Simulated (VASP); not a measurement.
# HBr: single point with LDA

The system is HBr.

```xyz
4
Lattice="2.9835 -2.6520 0.0000 2.9835 2.6520 0.0000 0.0000 0.0000 5.4737" Properties=species:S:1:pos:R:3 pbc="T T T"
H     2.9835   -2.2542    4.4939
H     2.9835    2.2542    1.7570
Br    2.9835   -1.3260    0.0000
Br    2.9835    1.3260    2.7368
```

This cell differs from its parent crystal: strain -0.025 along x and y, -0.025 along z.

```json
{"Program": "VASP 6.6.1", "Task": "single point", "Functional": "LDA", "Potentials or basis": "VASP PAW LDA potentials, release 64 (H, Br)", "Cutoff": "500 eV", "k mesh": "6 × 6 × 4", "Occupations": "gaussian, width 0.05 eV", "Spin": "no spin polarisation", "Dipole correction": "no", "Further INCAR settings": "ALGO = Normal; EDIFF = 1e-06; NBANDS = 16"}
```

The pressure is 4.2 GPa, the largest force is 3.029 eV/Å and the band gap on the k mesh is 4.50 eV.

Forces in eV/Å, atoms in the order of the input:
```
H    0.000 -2.092 -2.190
H    0.000  2.092 -2.190
Br   0.000  2.074  2.190
Br   0.000 -2.074  2.190
```

Stress tensor (GPa, compression positive):
```
-0.58  0.00  0.00
 0.00  6.18  0.00
 0.00  0.00  6.87
```

Levels at points of the mesh, in eV from the valence-band top:
| k point | band 4 | band 5 | band 6 | band 7 | band 8 | band 9 | band 10 | band 11 | band 12 | band 13 |
| --- | --- | --- | --- | --- | --- | --- | --- | --- | --- | --- |
| (0.00, 0.00, 0.00) | -4.25 | -0.74 | -0.63 | -0.52 | 0.00 | 4.50 | 6.09 | 6.66 | 7.71 | 9.90 |
| (0.50, 0.00, 0.00) | -4.41 | -1.78 | -1.54 | -0.59 | -0.50 | 7.04 | 7.22 | 8.34 | 8.49 | 8.86 |
| (0.50, 0.50, 0.00) | -4.75 | -2.29 | -1.23 | -0.93 | -0.76 | 5.25 | 5.29 | 6.32 | 7.49 | 12.04 |
| (0.00, 0.00, 0.50) | -4.60 | -1.06 | -1.06 | -0.32 | -0.32 | 6.89 | 6.89 | 7.90 | 7.90 | 8.86 |
| (0.50, 0.00, 0.50) | -4.95 | -1.30 | -1.30 | -0.36 | -0.36 | 5.73 | 5.73 | 8.35 | 8.35 | 10.55 |
| (0.50, 0.50, 0.50) | -4.77 | -1.63 | -1.63 | -1.38 | -1.38 | 6.74 | 6.74 | 8.21 | 8.21 | 9.57 |

Wall time 32 s on 1 thread of Intel(R) Xeon(R) Processor (Emerald Rapids) (shared host), peak memory 0.18 GiB.

Caveat: the cell differs from its parent crystal (strain -0.025 along x and y, -0.025 along z); the stress differs along the axes, from -1 to 7 GPa; forces of over 1 eV/Å act on the atoms, so gaps and moduli don't describe the material at rest.
